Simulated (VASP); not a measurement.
# Si62As (a cell with a defect): single point with PBE+D3(BJ)

Si62As (a cell with a defect):

```
Si As
1.0
    10.86000    0.00000    0.00000
     0.00000   10.86000    0.00000
     0.00000    0.00000   10.86000
Si As
62 1
Direct
  0.49965 0.99865 0.99995
  0.62440 0.12410 0.12604
  0.75014 0.24844 0.99991
  0.87420 0.37460 0.12508
  0.75200 0.00557 0.25568
  0.87194 0.13621 0.38628
  0.00299 0.99908 0.99926
  0.12286 0.12597 0.12736
  0.24792 0.25122 0.00223
  0.38104 0.37746 0.11898
  0.51103 0.49715 0.98891
  0.62580 0.62366 0.12265
  0.75121 0.75174 0.00180
  0.87583 0.87933 0.12870
  0.24931 0.99967 0.25011
  0.37367 0.12512 0.37533
  0.49890 0.24846 0.24841
  0.62202 0.37639 0.37474
  0.74913 0.49928 0.24994
  0.87457 0.62271 0.37630
  0.49987 0.99660 0.49605
  0.62079 0.12225 0.62617
  0.74214 0.26024 0.51240
  0.74905 0.99944 0.75019
  0.87422 0.12484 0.87496
  0.99793 0.50059 0.99970
  0.12475 0.62527 0.12455
  0.25158 0.74820 0.99915
  0.37436 0.87464 0.12521
  0.99814 0.25133 0.25262
  0.12849 0.37655 0.37193
  0.25507 0.50133 0.24545
  0.37306 0.62817 0.37573
  0.50039 0.74826 0.24802
  0.62652 0.87320 0.37338
  0.99819 0.00308 0.50147
  0.12302 0.12797 0.62662
  0.24935 0.25045 0.50012
  0.37461 0.37460 0.62502
  0.49813 0.50062 0.49925
  0.63153 0.61574 0.62360
  0.75104 0.74797 0.50092
  0.87469 0.87544 0.62502
  0.25057 0.99965 0.75015
  0.37152 0.12512 0.87881
  0.49654 0.24638 0.75024
  0.63486 0.36852 0.86163
  0.87378 0.62420 0.87441
  0.00078 0.74958 0.25101
  0.12265 0.87728 0.37634
  0.00503 0.49968 0.49625
  0.12344 0.62330 0.62610
  0.24746 0.75138 0.50100
  0.37677 0.87363 0.62558
  0.99862 0.25171 0.75191
  0.12335 0.37716 0.87470
  0.25070 0.50004 0.75040
  0.37798 0.62384 0.87434
  0.50549 0.74494 0.74877
  0.62512 0.87400 0.87527
  0.99789 0.74845 0.74991
  0.12586 0.87306 0.87377
  0.78226 0.44964 0.70428
```

```json
{
  "Program": "VASP 6.6.1",
  "Task": "single point",
  "Functional": "PBE",
  "Dispersion": "D3(BJ)",
  "Potentials or basis": "VASP PAW PBE potentials, release 64 (Si, As)",
  "Cutoff": "520 eV",
  "k mesh": "1 × 1 × 1",
  "Occupations": "fermi-dirac, width 0.05 eV",
  "Spin": "collinear spin, zero start",
  "Dipole correction": "no",
  "Further INCAR settings": "LREAL = Auto; ALGO = Normal; EDIFF = 1e-07; NBANDS = 168"
}
```

```
Pressure                                              : -0.5 GPa
Largest force                                         : 0.898 eV/Å
Net moment                                            : 0.00 μB per cell
Valence electrons inside the program's atomic spheres : Si 1.70, 1.68, 1.69, 1.63, 1.65, 1.66 (each value once); As 2.67
Dispersion energy per atom                            : -0.316 eV
```

Forces on the atoms (eV/Å):
```
Si  -0.002 -0.001 -0.004
Si   0.019 -0.005 -0.017
Si   0.002  0.022 -0.016
Si   0.009  0.002 -0.002
Si   0.000 -0.050 -0.047
Si   0.016 -0.067 -0.069
Si  -0.007  0.014 -0.015
Si   0.009 -0.002 -0.007
Si   0.001 -0.011 -0.009
Si  -0.020 -0.016  0.021
Si  -0.060  0.018  0.059
Si  -0.001  0.004  0.008
Si  -0.005 -0.052 -0.052
Si  -0.001 -0.048 -0.040
Si   0.001 -0.005 -0.005
Si   0.006 -0.003 -0.005
Si   0.009 -0.011 -0.005
Si  -0.001  0.021 -0.007
Si   0.001 -0.001 -0.010
Si  -0.013 -0.008  0.012
Si   0.001  0.004  0.000
Si   0.022  0.011  0.016
Si   0.037 -0.083 -0.119
Si   0.002 -0.014 -0.003
Si  -0.002  0.022 -0.034
Si   0.012  0.005  0.001
Si   0.010 -0.016  0.005
Si  -0.003  0.009  0.000
Si   0.006  0.000 -0.001
Si   0.007 -0.003 -0.013
Si   0.004 -0.017  0.004
Si  -0.008  0.003  0.004
Si   0.002 -0.017 -0.004
Si  -0.001  0.006  0.005
Si   0.009 -0.006  0.009
Si   0.001 -0.010  0.006
Si   0.050 -0.048  0.000
Si   0.007 -0.005  0.002
Si   0.005  0.005 -0.008
Si  -0.009  0.018  0.000
Si   0.051 -0.092  0.032
Si  -0.019 -0.015  0.014
Si   0.001 -0.017 -0.002
Si   0.032 -0.035 -0.006
Si   0.011 -0.004 -0.020
Si   0.007  0.022  0.001
Si  -0.093  0.049  0.094
Si  -0.024 -0.133 -0.119
Si   0.017 -0.012  0.003
Si   0.006  0.001  0.003
Si   0.030 -0.001 -0.016
Si   0.007 -0.003  0.009
Si   0.005 -0.001 -0.016
Si   0.033 -0.036  0.007
Si   0.111 -0.076 -0.028
Si   0.000 -0.003 -0.011
Si   0.008 -0.006 -0.002
Si  -0.010  0.009 -0.003
Si   0.029 -0.037 -0.005
Si  -0.004 -0.011 -0.006
Si   0.008 -0.001  0.000
Si  -0.004  0.007 -0.006
As  -0.317  0.731  0.415
```

Stress tensor (GPa, compression positive):
```
-0.31  0.08 -0.15
 0.08 -0.68  0.09
-0.15  0.09 -0.59
```

Levels at points of the mesh, in eV from the Fermi level:
Spin up:
```
           k point  band 123  band 124  band 125  band 126  band 127  band 128  band 129  band 130
(0.00, 0.00, 0.00)     -0.92     -0.87     -0.82     -0.33      0.03      0.09      0.20      0.25
```
Spin down:
```
           k point  band 123  band 124  band 125  band 126  band 127  band 128  band 129  band 130
(0.00, 0.00, 0.00)     -0.92     -0.87     -0.82     -0.33      0.03      0.09      0.20      0.25
```

Wall time 19 min on 1 thread of Intel Xeon 8481C (shared host), peak memory 1.4 GiB.

Caveat: the k points lie up to 0.58 Å⁻¹ apart; no moment was typed at the start, so none could form.
